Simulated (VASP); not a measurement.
# Ti3H in VASP: a series of runs, part 2 of 2

VASP 6.6.1. Earlier steps stand in the parts before.

### 3 Single point, PBE

Contents of INCAR:

```
SYSTEM = Ti3H
  ALGO = Normal
  DIPOL = 0.5 0.5 0.325
  EDIFF = 1E-6
  ENCUT = 520
  GGA = PE
  IDIPOL = 3
  ISIF = 2
  ISMEAR = 0
  LASPH = .True.
  LCHARG = .False.
  LDIPOL = .True.
  LREAL = .False.
  LWAVE = .False.
  NBANDS = 47
  NELM = 80
  PREC = Accurate
  SIGMA = 0.1
```

Contents of KPOINTS:

```
k-points
0
Gamma
  6 6 1
  0 0 0
```

Contents of POSCAR:

```
Ti3H
1.0
    4.6039800811      0.0000000000      0.0000000000
   -2.3019900405      3.9871637087      0.0000000000
    0.0000000000      0.0000000000     22.4969948581
Ti H
6 2
Direct
    0.6666666667      0.3333333333      0.1778015253
    0.3333333333      0.6666666667      0.2195752601
    0.0000000000      0.0000000000      0.2613489950
    0.6666666667      0.3333333333      0.2980583739
    0.3333333333      0.6666666667      0.3304600279
    0.0000000000      0.0000000000      0.3776946615
    0.2863074238      0.7136925762      0.4688179432
    0.3803592429      0.6196407571      0.4688179432
```

Potentials or basis: VASP PAW PBE potentials, release 64 (Ti_sv, H).

On the command line:

```sh
> cat potpaw_PBE.64/Ti_sv/POTCAR potpaw_PBE.64/H/POTCAR > POTCAR
> mpirun -np 1 vasp_std > vasp.out
```

OUTCAR:

```text
SYSTEM = Ti3H
   EDIFF = 1E-6
   ENCUT = 520
   GGA = PE
   ISIF = 2
   ISMEAR = 0
   LASPH = .True.
   LREAL = .False.
   NELM = 80
   PREC = Accurate

 ion  position               nearest neighbor table
   1  0.667  0.333  0.178-   4 2.71   2 2.82   2 2.82   2 2.82
   2  0.333  0.667  0.220-   5 2.49   1 2.82   1 2.82   3 2.82   1 2.82   3 2.82   3 2.82
   3  0.000  0.000  0.261-   6 2.62   4 2.78   4 2.78   4 2.78   2 2.82   2 2.82   2 2.82
   4  0.667  0.333  0.298-   1 2.71   5 2.76   5 2.76   5 2.76   3 2.78   3 2.78   3 2.78
   5  0.333  0.667  0.330-   2 2.49   4 2.76   4 2.76   4 2.76   6 2.86   6 2.86   6 2.86
   6  0.000  0.000  0.378-   3 2.62   5 2.86   5 2.86   5 2.86
   7  0.286  0.714  0.469-   8 0.75
   8  0.380  0.620  0.469-   7 0.75

  LATTYP: Found a hexagonal cell.
 ALAT       =     4.6039800811
 C/A-ratio  =     4.8864231517

  Lattice vectors:

 A1 = (   4.6039800811,   0.0000000000,   0.0000000000)
 A2 = (  -2.3019900405,   3.9871637087,   0.0000000000)
 A3 = (   0.0000000000,   0.0000000000,  22.4969948581)

Analysis of symmetry for initial positions (statically):
=====================================================================
 Subroutine PRICEL returns:
 Original cell was already a primitive cell.

 Routine SETGRP: Setting up the symmetry group for a
 hexagonal supercell.

 Subroutine GETGRP returns: Found  2 space group operations
 (whereof  2 operations were pure point group operations)
 out of a pool of 24 trial point group operations.

The static configuration has the point symmetry C_1h.

Analysis of symmetry for dynamics (positions and initial velocities):
=====================================================================
 Subroutine PRICEL returns:
 Original cell was already a primitive cell.

 Routine SETGRP: Setting up the symmetry group for a
 hexagonal supercell.

 Subroutine GETGRP returns: Found  2 space group operations
 (whereof  2 operations were pure point group operations)
[... 133 lines left out ...]
 non-spin polarized calculation
 Gauss-broadening in eV      SIGMA  =   0.10
  energy-cutoff  :      520.00
  volume of cell :      412.97
 maximum number of plane-waves:     11163
 NGX is ok and might be reduce to    36

 dipolmoment           0.000000      0.000000      0.116372 electrons x Angstroem

 number of electron      73.9999981 magnetization

 dipolmoment           0.000000      0.000000     -0.055163 electrons x Angstroem

 Free energy of the ion-electron system (eV)
  ---------------------------------------------------
  ext. energy  EPLUGINS =         0.00000000
  ---------------------------------------------------
  free energy    TOTEN  =       -48.36350144 eV

  energy without entropy =      -48.29470753  energy(sigma->0) =      -48.32910449

 E-fermi :  -0.1242     XC(G=0):  -4.1015

 val. band max:       -0.1309726971   @ k =   0.3333   0.3333   0.0000
 cond. band min:      -0.1059978172   @ k =   0.0000   0.0000   0.0000
 fundamental gap:      0.0249748799
 Fermi energy:        -0.1241515278

 k-point     1 :       0.0000    0.0000    0.0000
  band No.  band energies     occupation
      1     -57.1871      2.00000
      2     -57.1282      2.00000
      3     -56.6064      2.00000
      4     -56.4888      2.00000
      5     -56.4397      2.00000
      6     -56.3275      2.00000
[... 639 lines left out ...]
     46       1.2543      0.00000
     47       1.3313      0.00000

------------------------ aborting loop because EDIFF is reached ----------------------------------------

 vacuum level on the upper side and lower side of the slab       (xc-potential included)        -0.429         0.133

  FORCE on cell =-STRESS in cart. coord.  units (eV):
  Direction    XX          YY          ZZ          XY          YZ          ZX
  --------------------------------------------------------------------------------------
  -------------------------------------------------------------------------------------
  Total       -3.2487602     -3.4195683     -0.8605597     -0.1479242     -0.0576196      0.0998000
  in kB      -12.6039369    -13.2666067     -3.3386399     -0.5738889     -0.2235418      0.3871855
  external PRESSURE =      -9.7363945 kB  Pullay stress =       0.0000000 kB

 VOLUME and BASIS-vectors are now :
 -----------------------------------------------------------------------------
  energy-cutoff  :      520.00
  volume of cell :      412.97
      direct lattice vectors                 reciprocal lattice vectors
     4.603980081  0.000000000  0.000000000     0.217203372  0.125402426  0.000000000
    -2.301990040  3.987163709  0.000000000     0.000000000  0.250804851  0.000000000
     0.000000000  0.000000000 22.496994858     0.000000000  0.000000000  0.044450381

 POSITION                                       TOTAL-FORCE (eV/Angst)
 -----------------------------------------------------------------------------------
      2.30199      1.32905      4.00000         0.005214     -0.003010      0.129629
     -0.00000      2.65811      4.93978        -0.005102      0.002945      0.491019
      0.00000      0.00000      5.87957        -0.005574      0.003218     -0.453595
      2.30199      1.32905      6.70542        -0.000350      0.000202      0.017474
     -0.00000      2.65811      7.43436         0.000853     -0.000492      0.009780
      0.00000      0.00000      8.49699        -0.039321      0.022702     -0.381382
     -0.32476      2.84561     10.54699        -0.257268      0.148534      0.097443
      0.32476      2.47061     10.54699         0.301548     -0.174099      0.089630
 -----------------------------------------------------------------------------------
    total drift:                                0.000002     -0.000002      0.000693

  FREE ENERGIE OF THE ION-ELECTRON SYSTEM (eV)
  ---------------------------------------------------
  free  energy   TOTEN  =       -48.3635014391 eV

  energy  without entropy=      -48.2947075316  energy(sigma->0) =      -48.32910449

 vacuum level on the upper side and lower side of the slab         2.718         3.314
```

stdout:

```text
POSCAR found type information on POSCAR TiH
 POSCAR found :  2 types and       8 ions
 scaLAPACK will be used
 LDA part: xc-table for (Slater+PW92), standard interpolation
 POSCAR, INCAR and KPOINTS ok, starting setup
 FFT: planning ... GRIDC
 FFT: planning ... GRID_SOFT
 FFT: planning ... GRID
 WAVECAR not read
 entering main loop
```

It took 6.9 min on 1 thread of Intel Xeon 6975P-C (Granite Rapids), shared host; peak memory 0.56 GiB.

Results:

| Property | Result |
| --- | --- |
| Free energy | -48.3635 eV |
| Largest force | 0.491 eV/Å |
| Band gap on the k mesh | zero (bands 37 and 38 overlap by 0.24 eV) |

Forces in eV/Å, atoms in the order of the input:
```
Ti   0.005 -0.003  0.130
Ti  -0.005  0.003  0.491
Ti  -0.006  0.003 -0.454
Ti   0.000  0.000  0.017
Ti   0.001  0.000  0.010
Ti  -0.039  0.023 -0.381
H   -0.257  0.149  0.097
H    0.302 -0.174  0.090
```

Levels at points of the mesh, in eV from the Fermi level:
```
           k point  band 35  band 36  band 37  band 38  band 39  band 40
(0.00, 0.00, 0.00)    -0.45    -0.23    -0.21    -0.15     0.02     0.02
(0.50, 0.00, 0.00)    -0.31    -0.26    -0.10     0.04     0.18     0.39
(0.50, 0.50, 0.00)    -0.32    -0.27    -0.10     0.04     0.17     0.39
```

The gap in the log of VASP goes by the Fermi energy; the results here count the filled bands.